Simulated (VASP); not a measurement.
# BeTe6 (R-3) in VASP: single point with PBE

Aim: the single point of BeTe6 with PBE.

All numbers are computed with VASP 6.6.1; they aren't measurements. Logs are shortened: lines on timing, memory, paths and dates and some standing lists are left out, and cuts for length are marked.

## (1) The cell of the first run

Symmetry: R-3, No. 148, trigonal system. The conventional cell has a = 7.533 Å, b = 7.533 Å, c = 13.543 Å, α = 90.00°, β = 90.00°, γ = 120.00°. Be (site symmetry -3) has 6 Te at 2.55 Å within 3.4 Å. Te (site symmetry 1) has 1 Be at 2.55 Å and 5 Te at 2.88 to 3.38 Å within 3.4 Å.

The cell was generated, and may not be a known phase.

## (2) Single point, PBE

Contents of INCAR:

```
PREC = Accurate
ENCUT = 600
EDIFF = 1E-6
ISMEAR = 0
SIGMA = 0.1
LREAL = F
LASPH = T
NELM = 120
ALGO = Normal
ISIF = 2
LWAVE = F
LCHARG = F
GGA = PE
NBANDS = 28
GGA_COMPAT = F
```

Contents of KPOINTS:

```
Automatic mesh
0
Gamma
  3 3 3
```

Contents of POSCAR:

```
BeTe6
1.0
    3.7666590867      2.1746816377      4.5144641427
   -3.7666590867      2.1746816377      4.5144641427
    0.0000000000     -4.3493632753      4.5144641427
Be Te
1 6
Direct
    0.0000000000      0.0000000000      0.0000000000
    0.8087315737      0.3919779852      0.0834647893
    0.1912684263      0.6080220148      0.9165352107
    0.3919779852      0.0834647893      0.8087315737
    0.0834647893      0.8087315737      0.3919779852
    0.6080220148      0.9165352107      0.1912684263
    0.9165352107      0.1912684263      0.6080220148
```

Potentials or basis: VASP PAW PBE potentials, release 64 (Be, Te).

Run with:

```bash
cat potpaw_PBE.64/Be/POTCAR potpaw_PBE.64/Te/POTCAR > POTCAR
mpirun -np 1 vasp_std > vasp.out
```

OUTCAR:

```text
PREC = Accurate
   ENCUT = 600
   EDIFF = 1E-6
   ISMEAR = 0
   LREAL = F
   LASPH = T
   NELM = 120
   ISIF = 2
   GGA = PE

 ion  position               nearest neighbor table
   1  0.000  0.000  0.000-   2 2.55   3 2.55   5 2.55   7 2.55   6 2.55   4 2.55
   2  0.809  0.392  0.083-   1 2.55   3 2.88   6 3.36   7 3.36   7 3.38   6 3.38
   3  0.191  0.608  0.917-   1 2.55   2 2.88   4 3.36   5 3.36   5 3.38   4 3.38
   4  0.392  0.083  0.809-   1 2.55   6 2.88   3 3.36   7 3.36   7 3.38   3 3.38
   5  0.083  0.809  0.392-   1 2.55   7 2.88   3 3.36   6 3.36   3 3.38   6 3.38
   6  0.608  0.917  0.191-   1 2.55   4 2.88   2 3.36   5 3.36   5 3.38   2 3.38
   7  0.917  0.191  0.608-   1 2.55   5 2.88   2 3.36   4 3.36   2 3.38   4 3.38

  LATTYP: Found a trigonal (rhomboedric) cell.
 ALAT       =     6.2687596378
 COS(alpha) =     0.2779298545

  Lattice vectors:

 A1 = (   3.7666590867,   2.1746816377,   4.5144641427)
 A2 = (  -3.7666590867,   2.1746816377,   4.5144641427)
 A3 = (   0.0000000000,  -4.3493632753,   4.5144641427)

Analysis of symmetry for initial positions (statically):
=====================================================================
 Subroutine PRICEL returns:
 Original cell was already a primitive cell.

 Routine SETGRP: Setting up the symmetry group for a
 trigonal (rhombohedral) supercell.

 Subroutine GETGRP returns: Found  6 space group operations
 (whereof  6 operations were pure point group operations)
 out of a pool of 12 trial point group operations.

The static configuration has the point symmetry S_6 .

Analysis of symmetry for dynamics (positions and initial velocities):
=====================================================================
 Subroutine PRICEL returns:
 Original cell was already a primitive cell.

 Routine SETGRP: Setting up the symmetry group for a
 trigonal (rhombohedral) supercell.

 Subroutine GETGRP returns: Found  6 space group operations
 (whereof  6 operations were pure point group operations)
 out of a pool of 12 trial point group operations.

The dynamic configuration has the point symmetry S_6 .

 Subroutine INISYM returns: Found  6 space group operations
 (whereof  6 operations are pure point group operations),
 and found     1 'primitive' translations

----------------------------------------------------------------------------------------

                                     Primitive cell

  volume of cell :     221.8756

  direct lattice vectors                    reciprocal lattice vectors
     3.766659087  2.174681638  4.514464143     0.132743630  0.076639570  0.073836744
    -3.766659087  2.174681638  4.514464143    -0.132743630  0.076639570  0.073836744
     0.000000000 -4.349363275  4.514464143     0.000000000 -0.153279141  0.073836744

  length of vectors
     6.268759638  6.268759638  6.268759638     0.170136298  0.170136298  0.170136298

  position of ions in fractional coordinates (direct lattice)
     0.000000000  0.000000000  0.000000000
     0.808731574  0.391977985  0.083464789
     0.191268426  0.608022015  0.916535211
     0.391977985  0.083464789  0.808731574
     0.083464789  0.808731574  0.391977985
     0.608022015  0.916535211  0.191268426
     0.916535211  0.191268426  0.608022015

  ion indices of the primitive-cell ions
   primitive index   ion index
                 1           1
                 2           2
                 3           3
                 4           4
                 5           5
                 6           6
                 7           7

----------------------------------------------------------------------------------------

 KPOINTS: Automatic mesh

Automatic generation of k-mesh.
 Grid dimensions read from file:
 generate k-points for:    3    3    3

 Generating k-lattice:

  Cartesian coordinates                     Fractional coordinates (reciprocal lattice)
     0.044247877  0.025546523  0.024612248     0.333333333 -0.000000000  0.000000000
    -0.044247877  0.025546523  0.024612248    -0.000000000  0.333333333  0.000000000
     0.000000000 -0.051093047  0.024612248    -0.000000000 -0.000000000  0.333333333

  Length of vectors
     0.056712099  0.056712099  0.056712099

  Shift w.r.t. Gamma in fractional coordinates (k-lattice)
     0.000000000  0.000000000  0.000000000

 Subroutine IBZKPT returns following result:
 ===========================================

 Found      6 irreducible k-points:

 Following reciprocal coordinates:
            Coordinates               Weight
  0.000000  0.000000  0.000000      1.000000
  0.333333  0.000000  0.000000      6.000000
  0.333333  0.333333  0.000000      6.000000
 -0.333333  0.333333  0.000000      6.000000
  0.333333  0.333333  0.333333      2.000000
 -0.333333  0.333333  0.333333      6.000000
   k-points           NKPTS =      6   k-points in BZ     NKDIM =      6   number of bands    NBANDS=     28
   number of dos      NEDOS =    301   number of ions     NIONS =      7
   total plane-waves  NPLWV = 125000
   dimension x,y,z NGX =    50 NGY =   50 NGZ =   50
   dimension x,y,z NGXF=   100 NGYF=  100 NGZF=  100
   ions per type =               1   6
   NGX,Y,Z   is equivalent  to a cutoff of  13.26, 13.26, 13.26 a.u.
   NGXF,Y,Z  is equivalent  to a cutoff of  26.52, 26.52, 26.52 a.u.
 SYSTEM =  unknown system
   PREC   = accura    normal or accurate (medium, high low for compatibility)
   ISTART =      0    job   : 0-new  1-cont  2-samecut
   ICHARG =      2    charge: 1-file 2-atom 10-const
   ISPIN  =      1    spin polarized calculation?
   LNONCOLLINEAR =      F non collinear calculations
   LSORBIT =      F    spin-orbit coupling
   LASPH  =      T    aspherical Exc in radial PAW
   ENCUT  =  600.0 eV  44.10 Ry    6.64 a.u.  12.52 12.52 12.52*2*pi/ulx,y,z
   NELM   =    120;   NELMIN=  2; NELMDL= -5     # of ELM steps
   EDIFF  = 0.1E-05   stopping-criterion for ELM
   LREAL  =      F    real-space projection
   EDIFFG = 0.1E-04   stopping-criterion for IOM
   NSW    =      0    number of steps for IOM
   IBRION =     -1    ionic relax: 0-MD 1-quasi-New 2-CG
   NFREE  =      0    steps in history (QN), initial steepest desc. (CG)
   ISIF   =      2    stress and relaxation
   ISYM   =      2    0-nonsym 1-usesym 2-fastsym
   POTIM  = 0.5000    time-step for ionic-motion
   TEBEG  =    0.0;   TEEND  =   0.0 temperature during run
   PSTRESS=    0.0 pullay stress
   NELECT =      38.0000    total number of electrons
   NUPDOWN=      -1.0000    fix difference up-down
   EMIN   =  10.00;   EMAX   =-10.00  energy-range for DOS
   EFERMI =   0.00;   METHOD = LEGACY
   ISMEAR =     0;   SIGMA  =   0.10  broadening in eV -4-tet -1-fermi 0-gaus
   EFERMI_NEDOS =   21; number of points for ismear=-14 and -15
   IALGO  =     38    algorithm
   IMIX   =      4    mixing-type and parameters
     AMIX     =   0.40;   BMIX     =  1.00
     AMIX_MAG =   1.60;   BMIX_MAG =  1.00
  volume/ion in A,a.u.               =      31.70       213.90
  Fermi-wavevector in a.u.,A,eV,Ry     =   0.909144  1.718034 11.245808  0.826544
  Thomas-Fermi vector in A             =   2.033154
   LORBIT       =      0    0 simple, 1 ext, 2 COOP (PROOUT), +10 PAW based schemes
   GGA     = PE    functional components
   LHFCALC =     F    Hartree Fock is set to
   AEXX    =    0.0000 exact exchange contribution
   IVDW    =     0    specifies the selected vdW correction
   LEPSILON=     F    determine dielectric tensor
   LRPA    =     F    only Hartree local field effects (RPA)
 non-spin polarized calculation
 Gauss-broadening in eV      SIGMA  =   0.10
  energy-cutoff  :      600.00
  volume of cell :      221.88
 maximum number of plane-waves:      7419
 NGX is ok and might be reduce to    50

 number of electron      37.9999999 magnetization

 Free energy of the ion-electron system (eV)
  ---------------------------------------------------
  ext. energy  EPLUGINS =         0.00000000
  ---------------------------------------------------
  free energy    TOTEN  =       -21.73261660 eV

  energy without entropy =      -21.72416005  energy(sigma->0) =      -21.72838832

 E-fermi :   5.1638     XC(G=0):  -8.8671

 val. band max:        5.0497902745   @ k =   0.3333   0.3333   0.0000
 cond. band min:       5.2534817943   @ k =   0.3333   0.3333   0.3333
 fundamental gap:      0.2036915198
 Fermi energy:         5.1637968289

 k-point     1 :       0.0000    0.0000    0.0000
  band No.  band energies     occupation
      1      -8.0210      2.00000
      2      -5.8356      2.00000
      3      -5.8356      2.00000
      4      -5.4332      2.00000
      5      -5.4332      2.00000
      6      -3.7869      2.00000
[... 20 lines left out ...]
     27      10.9956      0.00000
     28      11.1461      0.00000

 k-point     2 :       0.3333    0.0000    0.0000
  band No.  band energies     occupation
      1      -7.7232      2.00000
      2      -6.6203      2.00000
      3      -5.8968      2.00000
      4      -5.3467      2.00000
      5      -4.9056      2.00000
      6      -4.1620      2.00000
[... 20 lines left out ...]
     27      10.4218      0.00000
     28      10.7259      0.00000

 k-point     3 :       0.3333    0.3333    0.0000
  band No.  band energies     occupation
      1      -7.5038      2.00000
      2      -6.5351      2.00000
      3      -6.3198      2.00000
      4      -5.2934      2.00000
      5      -4.8112      2.00000
      6      -4.5646      2.00000
[... 20 lines left out ...]
     27      10.1083      0.00000
     28      10.5994      0.00000

 k-point     4 :      -0.3333    0.3333    0.0000
  band No.  band energies     occupation
      1      -7.3705      2.00000
      2      -6.6638      2.00000
      3      -6.4849      2.00000
      4      -5.0738      2.00000
      5      -5.0359      2.00000
      6      -4.3606      2.00000
[... 20 lines left out ...]
     27      10.1657      0.00000
     28      10.8717      0.00000

 k-point     5 :       0.3333    0.3333    0.3333
  band No.  band energies     occupation
      1      -7.3984      2.00000
      2      -6.3583      2.00000
      3      -6.3583      2.00000
      4      -5.3590      2.00000
      5      -4.9367      2.00000
      6      -4.9367      2.00000
[... 20 lines left out ...]
     27      10.6100      0.00000
     28      10.6102      0.00000

 k-point     6 :      -0.3333    0.3333    0.3333
  band No.  band energies     occupation
      1      -7.1021      2.00000
      2      -6.6902      2.00000
      3      -6.4558      2.00000
      4      -5.7003      2.00000
      5      -4.8403      2.00000
      6      -4.5306      2.00000
[... 20 lines left out ...]
     27      10.4870      0.00000
     28      10.6222      0.00000

------------------------ aborting loop because EDIFF is reached ----------------------------------------

  FORCE on cell =-STRESS in cart. coord.  units (eV):
  Direction    XX          YY          ZZ          XY          YZ          ZX
  --------------------------------------------------------------------------------------
  -------------------------------------------------------------------------------------
  Total        0.6468480      0.6468480     -0.0997249      0.0000010     -0.0000000     -0.0000000
  in kB        4.6709302      4.6709302     -0.7201199      0.0000074     -0.0000000     -0.0000000
  external PRESSURE =       2.8739135 kB  Pullay stress =       0.0000000 kB

 VOLUME and BASIS-vectors are now :
 -----------------------------------------------------------------------------
  energy-cutoff  :      600.00
  volume of cell :      221.88
      direct lattice vectors                 reciprocal lattice vectors
     3.766659087  2.174681638  4.514464143     0.132743630  0.076639570  0.073836744
    -3.766659087  2.174681638  4.514464143    -0.132743630  0.076639570  0.073836744
     0.000000000 -4.349363275  4.514464143     0.000000000 -0.153279141  0.073836744

 POSITION                                       TOTAL-FORCE (eV/Angst)
 -----------------------------------------------------------------------------------
      0.00000      0.00000      0.00000         0.000000     -0.000000     -0.000000
      1.56977      2.24814      5.79736         0.026436      0.016536      0.004104
     -1.56977     -2.24814      7.74603        -0.026436     -0.016536     -0.004104
      1.16206     -2.48353      5.79736         0.001102     -0.031162      0.004104
     -2.73183      0.23539      5.79736        -0.027538      0.014626      0.004104
     -1.16206      2.48353      7.74603        -0.001102      0.031162     -0.004104
      2.73183     -0.23539      7.74603         0.027538     -0.014626     -0.004104
 -----------------------------------------------------------------------------------
    total drift:                               -0.000000     -0.000000      0.000000

  FREE ENERGIE OF THE ION-ELECTRON SYSTEM (eV)
  ---------------------------------------------------
  free  energy   TOTEN  =       -21.7326165959 eV

  energy  without entropy=      -21.7241600513  energy(sigma->0) =      -21.72838832
```

Run time: 43 s. Hardware: 1 thread of Intel Xeon 8481C, shared host; peak memory 0.35 GiB.

Results:

* Free energy: -21.7326 eV
* Pressure: 0.3 GPa
* Largest force: 0.031 eV/Å
* Band gap on the k mesh: 0.20 eV (least direct gap 0.40 eV)

Forces on the atoms (eV/Å):
```
Be   0.000  0.000  0.000
Te   0.026  0.017  0.004
Te  -0.026 -0.017 -0.004
Te   0.001 -0.031  0.004
Te  -0.028  0.015  0.004
Te  -0.001  0.031 -0.004
Te   0.028 -0.015 -0.004
```

Levels at points of the mesh, in eV from the valence-band top:
| k point | band 17 | band 18 | band 19 | band 20 | band 21 | band 22 |
| --- | --- | --- | --- | --- | --- | --- |
| (0.00, 0.00, 0.00) | -0.93 | -0.19 | -0.19 | 1.73 | 1.73 | 2.10 |

Caveat: spin-orbit coupling is left out, which moves the levels of the heavy elements.
